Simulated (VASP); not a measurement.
# SnO (P4/nmm) in VASP: further runs, part 2 of 2

VASP 6.6.1. Earlier steps stand in the parts before.

## (5) Single point, r2SCAN+D4

This run uses another cell than the first one, of 17.38 Å³/atom.

Input file POSCAR:

```
SnO
1.0
    3.7987540312      0.0000000000      0.0000000000
    0.0000000000      3.7987540312      0.0000000000
    0.0000000000      0.0000000000      4.8169370476
Sn O
2 2
Direct
    0.5000000000      0.0000000000      0.2377996994
    0.0000000000      0.5000000000      0.7622003006
    0.0000000000      0.0000000000      0.0000000000
    0.5000000000      0.5000000000      0.0000000000
```

Input file INCAR.step1:

```
PREC = Accurate
ENCUT = 520
ISMEAR = 1
SIGMA = 0.01
LREAL = False
LASPH = True
NELM = 80
NBANDS = 28
GGA = PE
ALGO = Normal
EDIFF = 1E-4
LWAVE = True
LCHARG = False
```

Input file INCAR.step2:

```
PREC = Accurate
ENCUT = 520
EDIFF = 1E-6
ISMEAR = 1
SIGMA = 0.01
LREAL = False
LASPH = True
NELM = 80
ALGO = Normal
ISIF = 2
LWAVE = False
LCHARG = False
METAGGA = R2SCAN
LMIXTAU = True
IVDW = 13
VDW_S6 = 1.0
VDW_S8 = 0.6018749
VDW_A1 = 0.51559235
VDW_A2 = 5.77342911
NBANDS = 28
ISTART = 1
```

Input file KPOINTS:

```
regular mesh
0
Gamma
  6 6 6
```

Potentials or basis: VASP PAW PBE potentials, release 64 (Sn_d, O).

On the command line:

```
cat potpaw_PBE.64/Sn_d/POTCAR potpaw_PBE.64/O/POTCAR > POTCAR
cp INCAR.step1 INCAR
mpirun -np 1 vasp_std > vasp.out
cp INCAR.step2 INCAR
mpirun -np 1 vasp_std > vasp.out
```

OUTCAR:

```text
PREC = Accurate
   ENCUT = 520
   EDIFF = 1E-6
   ISMEAR = 1
   LREAL = False
   LASPH = True
   NELM = 80
   ISIF = 2
   METAGGA = R2SCAN
   IVDW = 13
   ISTART = 1

 ion  position               nearest neighbor table
   1  0.500  0.000  0.238-   3 2.22   4 2.22   4 2.22   3 2.22   2 3.53   2 3.53   2 3.53   2 3.53
                             2 3.69   2 3.69   2 3.69   2 3.69
   2  0.000  0.500  0.762-   3 2.22   4 2.22   3 2.22   4 2.22   1 3.53   1 3.53   1 3.53   1 3.53
                             1 3.69   1 3.69   1 3.69   1 3.69
   3  0.000  0.000  0.000-   1 2.22   2 2.22   2 2.22   1 2.22
   4  0.500  0.500  0.000-   1 2.22   2 2.22   1 2.22   2 2.22

  LATTYP: Found a simple tetragonal cell.
 ALAT       =     3.7987540312
 C/A-ratio  =     1.2680307827

  Lattice vectors:

 A1 = (   3.7987540312,   0.0000000000,   0.0000000000)
 A2 = (   0.0000000000,   3.7987540312,   0.0000000000)
 A3 = (   0.0000000000,   0.0000000000,   4.8169370476)

Analysis of symmetry for initial positions (statically):
=====================================================================
 Subroutine PRICEL returns:
 Original cell was already a primitive cell.

 Routine SETGRP: Setting up the symmetry group for a
 simple tetragonal supercell.

 Subroutine GETGRP returns: Found 16 space group operations
 (whereof  8 operations were pure point group operations)
 out of a pool of 16 trial point group operations.

The static configuration has the point symmetry D_2d.
 The point group associated with its full space group is D_4h.

Analysis of symmetry for dynamics (positions and initial velocities):
=====================================================================
 Subroutine PRICEL returns:
 Original cell was already a primitive cell.

 Routine SETGRP: Setting up the symmetry group for a
 simple tetragonal supercell.

 Subroutine GETGRP returns: Found 16 space group operations
 (whereof  8 operations were pure point group operations)
 out of a pool of 16 trial point group operations.

The dynamic configuration has the point symmetry D_2d.
 The point group associated with its full space group is D_4h.
[... 125 lines left out ...]
  Fermi-wavevector in a.u.,A,eV,Ry     =   1.361686  2.573214 25.227779  1.854189
  Thomas-Fermi vector in A             =   2.488241
   LORBIT       =      0    0 simple, 1 ext, 2 COOP (PROOUT), +10 PAW based schemes
   METAGGA = R2SCAN    functional components
   LHFCALC =     F    Hartree Fock is set to
   AEXX    =    0.0000 exact exchange contribution
   IVDW    =    13    specifies the selected vdW correction
   LEPSILON=     F    determine dielectric tensor
   LRPA    =     F    only Hartree local field effects (RPA)
 non-spin polarized calculation
 Methfessel and Paxton  Order N= 1 SIGMA  =   0.01
  energy-cutoff  :      520.00
  volume of cell :       69.51
 maximum number of plane-waves:      1892
   NGX = 15   NGY = 15   NGZ = 17

 number of electron      39.9999996 magnetization

 Free energy of the ion-electron system (eV)
  ---------------------------------------------------
  ext. energy  EPLUGINS =         0.00000000
  ---------------------------------------------------
  free energy    TOTEN  =       -66.89674240 eV

  energy without entropy =      -66.89674508  energy(sigma->0) =      -66.89674329

 E-fermi :   7.2979     XC(G=0): -10.9807

 val. band max:        7.2894992586   @ k =   0.0000   0.0000   0.0000
 cond. band min:       7.4455474642   @ k =   0.5000   0.5000   0.0000
 fundamental gap:      0.1560482056
 Fermi energy:         7.2979180810

 k-point     1 :       0.0000    0.0000    0.0000
  band No.  band energies     occupation
      1     -15.7321      2.00000
      2     -15.1509      2.00000
      3     -15.1415      2.00000
      4     -15.1415      2.00000
      5     -15.0903      2.00000
      6     -15.0695      2.00000
[... 733 lines left out ...]
     27      16.9623      0.00000
     28      16.9623      0.00000

 [... further k-points ...]

------------------------ aborting loop because EDIFF is reached ----------------------------------------

  DFT-D4 for vdW energy calculation

  Edisp (eV):   -0.39162

  FORCE on cell =-STRESS in cart. coord.  units (eV):
  Direction    XX          YY          ZZ          XY          YZ          ZX
  --------------------------------------------------------------------------------------
  -------------------------------------------------------------------------------------
  Total       0.27512     0.27512     0.24284     0.00000     0.00000     0.00000
  in kB       6.34121     6.34121     5.59735     0.00000     0.00000     0.00000
  external pressure =        6.09 kB  Pullay stress =        0.00 kB

 VOLUME and BASIS-vectors are now :
 -----------------------------------------------------------------------------
  energy-cutoff  :      520.00
  volume of cell :       69.51
      direct lattice vectors                 reciprocal lattice vectors
     3.798754031  0.000000000  0.000000000     0.263244209  0.000000000  0.000000000
     0.000000000  3.798754031  0.000000000     0.000000000  0.263244209  0.000000000
     0.000000000  0.000000000  4.816937048     0.000000000  0.000000000  0.207600803

 POSITION                                       TOTAL-FORCE (eV/Angst)
 -----------------------------------------------------------------------------------
      1.89938      0.00000      1.14547         0.000000     -0.000000      0.149636
      0.00000      1.89938      3.67147         0.000000     -0.000000     -0.149636
      0.00000      0.00000      0.00000         0.000000      0.000000      0.000000
      1.89938      1.89938      0.00000         0.000000     -0.000000      0.000000
 -----------------------------------------------------------------------------------
    total drift:                                0.000000      0.000000     -0.000000

  FREE ENERGIE OF THE ION-ELECTRON SYSTEM (eV)
  ---------------------------------------------------
  free  energy   TOTEN  =       -67.2883615642 eV

  energy  without entropy=      -67.2883642485  energy(sigma->0) =      -67.28836246
```

OUTCAR.step1:

```text
PREC = Accurate
   ENCUT = 520
   ISMEAR = 1
   LREAL = False
   LASPH = True
[... 976 lines left out ...]
      1.89938      0.00000      1.14547         0.000000      0.000000      0.587727
      0.00000      1.89938      3.67147        -0.000000      0.000000     -0.587727
      0.00000      0.00000      0.00000         0.000000      0.000000      0.000000
      1.89938      1.89938      0.00000         0.000000     -0.000000      0.000000
 -----------------------------------------------------------------------------------
    total drift:                                0.000000      0.000000     -0.000000

  FREE ENERGIE OF THE ION-ELECTRON SYSTEM (eV)
  ---------------------------------------------------
  free  energy   TOTEN  =       -22.6545523801 eV

  energy  without entropy=      -22.6545577501  energy(sigma->0) =      -22.65455417
```

OSZICAR.step1:

```text
N       E                     dE             d eps       ncg     rms          rms(c)
DAV:   1     0.421400569926E+03    0.42140E+03   -0.19909E+04  2300   0.220E+03
DAV:   2     0.368255623058E+02   -0.38458E+03   -0.36978E+03  2336   0.541E+02
DAV:   3    -0.234439774195E+02   -0.60270E+02   -0.59106E+02  2500   0.180E+02
DAV:   4    -0.262627760161E+02   -0.28188E+01   -0.28056E+01  2592   0.417E+01
DAV:   5    -0.263315735845E+02   -0.68798E-01   -0.68788E-01  2412   0.699E+00    0.117E+01
DAV:   6    -0.226720317834E+02    0.36595E+01   -0.16387E+01  3604   0.444E+01    0.490E+00
DAV:   7    -0.226725248117E+02   -0.49303E-03   -0.19671E+00  2656   0.853E+00    0.247E+00
DAV:   8    -0.226606398313E+02    0.11885E-01   -0.26719E-01  3016   0.360E+00    0.804E-01
DAV:   9    -0.226536048792E+02    0.70350E-02   -0.42536E-02  3528   0.223E+00    0.231E-01
DAV:  10    -0.226547217140E+02   -0.11168E-02   -0.61540E-03  2932   0.704E-01    0.118E-01
DAV:  11    -0.226545264123E+02    0.19530E-03   -0.14027E-03  3248   0.360E-01    0.219E-02
DAV:  12    -0.226545523801E+02   -0.25968E-04   -0.19033E-04  1908   0.809E-02
   1 F= -.22654552E+02 E0= -.22654554E+02  d E =0.536996E-05
```

It took 3.8 min on 1 thread of Intel Xeon Platinum 8259CL at 2.50GHz (Skylake/Cascade Lake), shared host; peak memory 0.21 GiB.

What came out:

```yaml
Free_energy: -67.2884 eV
Pressure: 0.6 GPa
Largest_force: 0.150 eV/Å
Band_gap_on_the_k_mesh: 0.16 eV (least direct gap 2.29 eV)
Dispersion_energy_per_atom: -0.098 eV
```

Forces in eV/Å, atoms in the order of the input:
```
Sn   0.000  0.000  0.150
Sn   0.000  0.000 -0.150
O    0.000  0.000  0.000
O    0.000  0.000  0.000
```

Caveat: semilocal functionals underestimate gaps, and a narrow one can read as zero; the PAW data sets were made with another functional, which shifts forces and pressure a little; spin-orbit coupling is left out, which moves the levels of the heavy elements.

## (6) Summary

| level | potentials or basis | cell | gap on the mesh (eV) | pressure (GPa) | largest force (eV/Å) |
| --- | --- | --- | --- | --- | --- |
| LDA | VASP PAW LDA potentials, release 64 (Sn_d, O) | a = 3.764, b = 3.764, c = 4.654 Å, 4 atoms, atomic positions A | none | 0.4 | 0.11 |
| PBEsol | VASP PAW PBE potentials, release 64 (Sn_d, O) | a = 3.801, b = 3.801, c = 4.745 Å, 4 atoms, atomic positions B | none | 0.2 | 0.09 |
| RPBE | VASP PAW PBE potentials, release 64 (Sn_d, O) | a = 3.912, b = 3.912, c = 5.657 Å, 4 atoms, atomic positions C | 1.39 | 0.2 | 0.07 |
| r2SCAN+D4 | VASP PAW PBE potentials, release 64 (Sn_d, O) | a = 3.799, b = 3.799, c = 4.817 Å, 4 atoms, atomic positions D | 0.16 | 0.6 | 0.15 |

Alike in all rows: task single point; no spin polarisation; k mesh 6 × 6 × 6; cutoff (eV) 520; smearing methfessel-paxton 0.01 eV.

Caveats: spin-orbit coupling is left out, which moves the levels of the heavy elements; semilocal functionals underestimate gaps, and a narrow one can read as zero (at least some runs); the PAW data sets were made with another functional, which shifts forces and pressure a little (at least some runs).

Absolute energies hang on the potentials; compare differences alone.

The gap in the log of VASP goes by the Fermi energy; the results here count the filled bands.